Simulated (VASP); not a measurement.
Here is a VASP 6.6.1 calculation.

File INCAR:

```
ALGO = Normal
EDIFF = 1E-7
EDIFFG = -0.08
ENCUT = 750
GGA = PE
GGA_COMPAT = False
IBRION = 2
ISIF = 3
ISMEAR = 0
LASPH = True
LCHARG = False
LREAL = False
LWAVE = False
NELM = 120
NELMIN = 4
NSW = 36
PREC = Accurate
SIGMA = 0.15
```

File KPOINTS:

```
k-points
0
Gamma
  3 3 3
```

File POSCAR:

```
Li3ZrN2
1.0
    4.1005872100      0.0000000000      0.0000000000
    0.0000000000      4.1005872100      0.0000000000
    0.0000000000      0.0000000000      4.4295724500
Li Zr N
3 1 2
Direct
    0.5000000000      0.0000000000      0.0000000000
    0.0000000000      0.5000000000      0.0000000000
    0.0000000000      0.0000000000      0.0000000000
    0.0000000000      0.0000000000      0.5000000000
    0.5000000000      0.0000000000      0.5000000000
    0.0000000000      0.5000000000      0.5000000000
```

Potentials or basis: VASP PAW PBE potentials, release 64 (Li_sv, Zr_sv, N).

Launch:

```sh
$ cat potpaw_PBE.64/Li_sv/POTCAR potpaw_PBE.64/Zr_sv/POTCAR potpaw_PBE.64/N/POTCAR > POTCAR
$ mpirun -np 1 vasp_std > vasp.out
```

Q: Estimate the relaxed cell.

A: a = 4.435 Å, b = 4.435 Å, c = 4.861 Å, α = 90.00°, β = 90.00°, γ = 90.00°.

Q: What does it give for the relaxed volume?

A: 15.93 Å³/atom.

Q: Predict the band gap on the k mesh.

A: Zero (an odd number of electrons rules out a gap without spin polarisation).

Q: What does it give for the space group after relaxing (to 0.1 Å)?

A: P4/mmm (No. 123).

The path:
| step | energy change (eV) | largest force (eV/Å) | pressure (GPa) | volume (Å³) |
| --- | --- | --- | --- | --- |
| 1 | 0.0000 | 0.0000 | 24.92 | 74.48 |
| 2 | -1.2254 | 0.0000 | -2.17 | 97.25 |
| 3 | -1.2638 | 0.0000 | 0.78 | 92.94 |
| 4 | -1.2638 | 0.0000 | 0.48 | 93.34 |
| 5 | -1.3200 | 0.0000 | -0.03 | 94.84 |
| 6 | -1.3261 | 0.0000 | -0.20 | 95.59 |

Caveat: the k points lie up to 0.47 Å⁻¹ apart in the final cell, too coarse for converged energies and pressures of a metal; the volume moved by over 15 % at a fixed basis, so the end points are rough.

Timing: the PBE cell relaxation behind this (6 atoms in its input) took 2.1 min of wall time on one MPI rank of Intel Xeon 8481C. The host was shared, so the time is rough.
